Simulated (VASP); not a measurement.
# GaN (P3m1) in VASP: notebook, part 2 of 2

VASP 6.6.1.

### 3 Single point, r2SCAN (the distance across one plane changed)

POSCAR

```
GaN
1.0
   -3.1830984305      0.0000000000      0.0000000000
   -1.5915492152     -2.7566441035      0.0000000000
    0.0000000000      0.0000000000     11.1171924820
Ga N
4 4
Direct
    0.3333333333      0.3333333333      0.1452939643
    0.3333333333      0.3333333333      0.6115624264
    0.6666666667      0.6666666667      0.8446966574
    0.6666666667      0.6666666667      0.3784281954
    0.3333333333      0.3333333333      0.7872429598
    0.3333333333      0.3333333333      0.3209744977
    0.6666666667      0.6666666667      0.0878402667
    0.6666666667      0.6666666667      0.5541087288
```

INCAR.step1

```
  PREC = Accurate
  ENCUT = 520
  ISMEAR = 0
  SIGMA = 0.05
  LREAL = F
  LASPH = T
  NELM = 60
  NBANDS = 46
  GGA = PE
  ALGO = Normal
  EDIFF = 1E-4
  LWAVE = T
  LCHARG = F
```

INCAR.step2

```
  PREC = Accurate
  ENCUT = 520
  EDIFF = 1E-6
  ISMEAR = 0
  SIGMA = 0.05
  LREAL = F
  LASPH = T
  NELM = 60
  ALGO = Normal
  ISIF = 2
  LWAVE = F
  LCHARG = F
  METAGGA = R2SCAN
  LMIXTAU = T
  NBANDS = 46
  ISTART = 1
```

KPOINTS

```
regular mesh
0
Gamma
  10 10 3
```

Potentials or basis: VASP PAW PBE potentials, release 64 (Ga_d, N).

The run is started by

```
cat potpaw_PBE.64/Ga_d/POTCAR potpaw_PBE.64/N/POTCAR > POTCAR
cp INCAR.step1 INCAR
mpirun -np 1 vasp_std > vasp.out
cp INCAR.step2 INCAR
mpirun -np 1 vasp_std > vasp.out
```

OUTCAR:

```text
PREC = Accurate
   ENCUT = 520
   EDIFF = 1E-6
   ISMEAR = 0
   LREAL = F
   LASPH = T
   NELM = 60
   ISIF = 2
   METAGGA = R2SCAN
   ISTART = 1

 ion  position               nearest neighbor table
   1  0.333  0.333  0.145-   7 1.95   7 1.95   7 1.95   6 1.95
   2  0.333  0.333  0.612-   8 1.95   8 1.95   8 1.95   5 1.95
   3  0.667  0.667  0.845-   5 1.95   5 1.95   5 1.95
   4  0.667  0.667  0.378-   6 1.95   6 1.95   6 1.95   8 1.95
   5  0.333  0.333  0.787-   3 1.95   3 1.95   3 1.95   2 1.95
   6  0.333  0.333  0.321-   4 1.95   4 1.95   4 1.95   1 1.95
   7  0.667  0.667  0.088-   1 1.95   1 1.95   1 1.95
   8  0.667  0.667  0.554-   2 1.95   2 1.95   2 1.95   4 1.95

  LATTYP: Found a hexagonal cell.
 ALAT       =     3.1830984304
 C/A-ratio  =     3.4925694964

  Lattice vectors:

 A1 = (   1.5915492152,   2.7566441035,   0.0000000000)
 A2 = (  -3.1830984305,   0.0000000000,   0.0000000000)
 A3 = (   0.0000000000,   0.0000000000,  11.1171924820)

Analysis of symmetry for initial positions (statically):
=====================================================================
 Subroutine PRICEL returns:
[... 185 lines left out ...]
 val. band max:        5.3876920786   @ k =   0.0000   0.0000   0.0000
 cond. band min:       5.7256459105   @ k =   0.0000   0.0000   0.0000
 fundamental gap:      0.3379538319
 Fermi energy:         5.5628110781

 k-point     1 :       0.0000    0.0000    0.0000
  band No.  band energies     occupation
      1     -12.9708      2.00000
      2     -12.2864      2.00000
      3     -11.5523      2.00000
      4     -10.4860      2.00000
      5     -10.4860      2.00000
      6     -10.3379      2.00000
[... 1165 lines left out ...]
     45      14.0769      0.00000
     46      15.0289      0.00000

 [... further k-points ...]
[... 5 lines left out ...]
  --------------------------------------------------------------------------------------
  -------------------------------------------------------------------------------------
  Total        0.0037459      0.0037459     -5.4528695     -0.0000000      0.0000000     -0.0000000
  in kB        0.0615235      0.0615235    -89.5591154     -0.0000000      0.0000000     -0.0000000
  external PRESSURE =     -29.8120228 kB  Pullay stress =       0.0000000 kB

 VOLUME and BASIS-vectors are now :
 -----------------------------------------------------------------------------
  energy-cutoff  :      520.00
  volume of cell :       97.55
      direct lattice vectors                 reciprocal lattice vectors
    -3.183098430  0.000000000  0.000000000    -0.314159308  0.181379961  0.000000000
    -1.591549215 -2.756644104  0.000000000     0.000000000 -0.362759922  0.000000000
     0.000000000  0.000000000 11.117192482     0.000000000  0.000000000  0.089950768

 POSITION                                       TOTAL-FORCE (eV/Angst)
 -----------------------------------------------------------------------------------
     -1.59155     -0.91888      1.61526         0.000000     -0.000000     -1.711194
     -1.59155     -0.91888      6.79886        -0.000000     -0.000000     -0.790572
     -3.18310     -1.83776      9.39066        -0.000000     -0.000000      1.833754
     -3.18310     -1.83776      4.20706         0.000000      0.000000     -0.797170
     -1.59155     -0.91888      8.75193        -0.000000     -0.000000      0.899654
     -1.59155     -0.91888      3.56834        -0.000000     -0.000000      0.837451
     -3.18310     -1.83776      0.97654         0.000000     -0.000000     -1.012928
     -3.18310     -1.83776      6.16013        -0.000000     -0.000000      0.741005
 -----------------------------------------------------------------------------------
    total drift:                                0.000002      0.000001      0.004800

  FREE ENERGIE OF THE ION-ELECTRON SYSTEM (eV)
  ---------------------------------------------------
  free  energy   TOTEN  =       -86.1930519796 eV

  energy  without entropy=      -86.1930519747  energy(sigma->0) =      -86.19305198
```

OUTCAR.step1:

```text
PREC = Accurate
   ENCUT = 520
   ISMEAR = 0
   LREAL = F
[... 1421 lines left out ...]
     -1.59155     -0.91888      8.75193        -0.000000     -0.000000      0.870013
     -1.59155     -0.91888      3.56834         0.000000      0.000000      0.781338
     -3.18310     -1.83776      0.97654         0.000000      0.000000     -1.090444
     -3.18310     -1.83776      6.16013        -0.000000      0.000000      0.683697
 -----------------------------------------------------------------------------------
    total drift:                               -0.000002     -0.000001     -0.002945

  FREE ENERGIE OF THE ION-ELECTRON SYSTEM (eV)
  ---------------------------------------------------
  free  energy   TOTEN  =       -47.3609855480 eV

  energy  without entropy=      -47.3607458889  energy(sigma->0) =      -47.36086572
```

OSZICAR.step1:

```text
N       E                     dE             d eps       ncg     rms          rms(c)
DAV:   1     0.793369097165E+03    0.79337E+03   -0.33197E+04  3688   0.287E+03
DAV:   2     0.102248862329E+03   -0.69112E+03   -0.65635E+03  3424   0.707E+02
DAV:   3    -0.434037345908E+02   -0.14565E+03   -0.14074E+03  3824   0.217E+02
DAV:   4    -0.554644630409E+02   -0.12061E+02   -0.11947E+02  4264   0.647E+01
DAV:   5    -0.558369584481E+02   -0.37250E+00   -0.37169E+00  4170   0.116E+01    0.156E+01
DAV:   6    -0.471107262010E+02    0.87262E+01   -0.29567E+01  5658   0.676E+01    0.448E+00
DAV:   7    -0.474233520602E+02   -0.31263E+00   -0.44987E+00  3788   0.130E+01    0.392E+00
DAV:   8    -0.473652855486E+02    0.58067E-01   -0.33441E-01  5122   0.795E+00    0.157E+00
DAV:   9    -0.473600546825E+02    0.52309E-02   -0.11798E-01  4428   0.404E+00    0.546E-01
DAV:  10    -0.473607908930E+02   -0.73621E-03   -0.35921E-02  3776   0.167E+00    0.288E-01
DAV:  11    -0.473606076064E+02    0.18329E-03   -0.53387E-03  4544   0.694E-01    0.142E-01
DAV:  12    -0.473609666800E+02   -0.35907E-03   -0.15847E-03  4198   0.355E-01    0.563E-02
DAV:  13    -0.473609855480E+02   -0.18868E-04   -0.42792E-04  3608   0.212E-01
   1 F= -.47360986E+02 E0= -.47360866E+02  d E =-.239659E-03
```

Run time: 11 min. Hardware: 1 thread of Intel Xeon 8259CL, shared host; peak memory 0.29 GiB.

What came out:

| Property | Result |
| --- | --- |
| Free energy | -86.1931 eV |
| Pressure | -3.0 GPa |
| Largest force | 1.834 eV/Å |
| Band gap on the k mesh | 0.34 eV |

Forces on the atoms (eV/Å):
```
Ga   0.000  0.000 -1.711
Ga   0.000  0.000 -0.791
Ga   0.000  0.000  1.834
Ga   0.000  0.000 -0.797
N    0.000  0.000  0.900
N    0.000  0.000  0.837
N    0.000  0.000 -1.013
N    0.000  0.000  0.741
```

Stress tensor (GPa, compression positive):
```
 0.01  0.00  0.00
 0.00  0.01  0.00
 0.00  0.00 -8.96
```

Levels at points of the mesh, in eV from the valence-band top:
| k point | band 34 | band 35 | band 36 | band 37 | band 38 | band 39 |
| --- | --- | --- | --- | --- | --- | --- |
| (0.00, 0.00, 0.00) | -0.95 | 0.00 | 0.00 | 0.34 | 2.96 | 3.63 |
| (0.50, 0.00, 0.00) | -2.62 | -1.60 | -1.35 | 2.35 | 3.35 | 4.40 |

Caveat: the cell differs from its parent crystal (the distance across one plane changed); the PAW data sets were made with another functional, which shifts forces and pressure a little.

### 4 Single point, r2SCAN (the distance across one plane changed)

POSCAR

```
GaN
1.0
   -3.1830984305      0.0000000000      0.0000000000
   -1.5915492152     -2.7566441035      0.0000000000
    0.0000000000      0.0000000000     11.3671924820
Ga N
4 4
Direct
    0.3333333333      0.3333333333      0.1420984971
    0.3333333333      0.3333333333      0.5981122621
    0.6666666667      0.6666666667      0.8261191446
    0.6666666667      0.6666666667      0.3701053796
    0.3333333333      0.3333333333      0.7699290329
    0.3333333333      0.3333333333      0.3139152679
    0.6666666667      0.6666666667      0.0859083854
    0.6666666667      0.6666666667      0.5419221504
```

INCAR.step1

```
ALGO     = Normal         # electronic algorithm
EDIFF    = 1E-4           # SCF threshold, eV
ENCUT    = 520            # plane-wave cutoff, eV
GGA      = PE             # functional
ISMEAR   = 0              # smearing method
LASPH    = T              # aspherical terms in the spheres
LCHARG   = F              # write CHGCAR
LREAL    = F              # projectors in reciprocal space
LWAVE    = T              # write WAVECAR
NBANDS   = 46             # bands
NELM     = 60             # most SCF steps
PREC     = Accurate       # precision mode
SIGMA    = 0.05           # smearing width, eV
```

INCAR.step2

```
ALGO     = Normal         # electronic algorithm
EDIFF    = 1E-6           # SCF threshold, eV
ENCUT    = 520            # plane-wave cutoff, eV
ISIF     = 2              # what is computed and relaxed
ISMEAR   = 0              # smearing method
ISTART   = 1            
LASPH    = T              # aspherical terms in the spheres
LCHARG   = F              # write CHGCAR
LMIXTAU  = T            
LREAL    = F              # projectors in reciprocal space
LWAVE    = F              # write WAVECAR
METAGGA  = R2SCAN         # meta-GGA
NBANDS   = 46             # bands
NELM     = 60             # most SCF steps
PREC     = Accurate       # precision mode
SIGMA    = 0.05           # smearing width, eV
```

KPOINTS

```
k-points
0
Gamma
  10 10 3
```

The run is started by

```
cat potpaw_PBE.64/Ga_d/POTCAR potpaw_PBE.64/N/POTCAR > POTCAR
cp INCAR.step1 INCAR
mpirun -np 1 vasp_std > vasp.out
cp INCAR.step2 INCAR
mpirun -np 1 vasp_std > vasp.out
```

It took 13 min on 1 thread of Intel Xeon 8259CL, shared host; peak memory 0.31 GiB.

The run converged. Its results:

```
Free energy            : -85.6566 eV
Pressure               : -2.6 GPa
Largest force          : 2.006 eV/Å
Band gap on the k mesh : zero (filled and empty bands touch)
```

Forces on the atoms (eV/Å):
```
Ga   0.000  0.000 -2.006
Ga   0.000  0.000 -0.916
Ga   0.000  0.000  1.457
Ga   0.000  0.000 -0.935
N    0.000  0.000  1.021
N    0.000  0.000  1.002
N    0.000  0.000 -0.502
N    0.000  0.000  0.877
```

Stress tensor (GPa, compression positive):
```
 0.05  0.00  0.00
 0.00  0.05  0.00
 0.00  0.00 -7.86
```

Levels at points of the mesh, in eV from the Fermi level:
```
           k point  band 34  band 35  band 36  band 37  band 38  band 39
(0.00, 0.00, 0.00)    -1.15    -0.27    -0.03    -0.03     2.53     3.31
(0.50, 0.00, 0.00)    -2.87    -1.47    -1.40     1.54     2.90     3.95
```

Caveat: the cell differs from its parent crystal (the distance across one plane changed); semilocal functionals underestimate gaps, so a narrow gap can read as zero; the PAW data sets were made with another functional, which shifts forces and pressure a little.

### 5 Summary

```tsv
cell	gap on the mesh (eV)	pressure (GPa)	largest force (eV/Å)
a = 3.183, b = 3.183, c = 10.867 Å, angles 90.0, 90.0, 60.0°, 8 atoms	1.06	-2.9	2.00
a = 3.183, b = 3.183, c = 11.117 Å, angles 90.0, 90.0, 60.0°, 8 atoms	0.34	-3.0	1.83
a = 3.183, b = 3.183, c = 11.367 Å, angles 90.0, 90.0, 60.0°, 8 atoms	none	-2.6	2.01
```

Alike in all rows: task single point; level r2SCAN; potentials or basis VASP PAW PBE potentials, release 64 (Ga_d, N); no spin polarisation; k mesh 10 × 10 × 3; cutoff (eV) 520; smearing gaussian 0.05 eV.

Caveats: the PAW data sets were made with another functional, which shifts forces and pressure a little; semilocal functionals underestimate gaps, so a narrow gap can read as zero (at least some runs).

Total energies depend on the potentials used, so only differences within one code and one set of settings carry meaning.
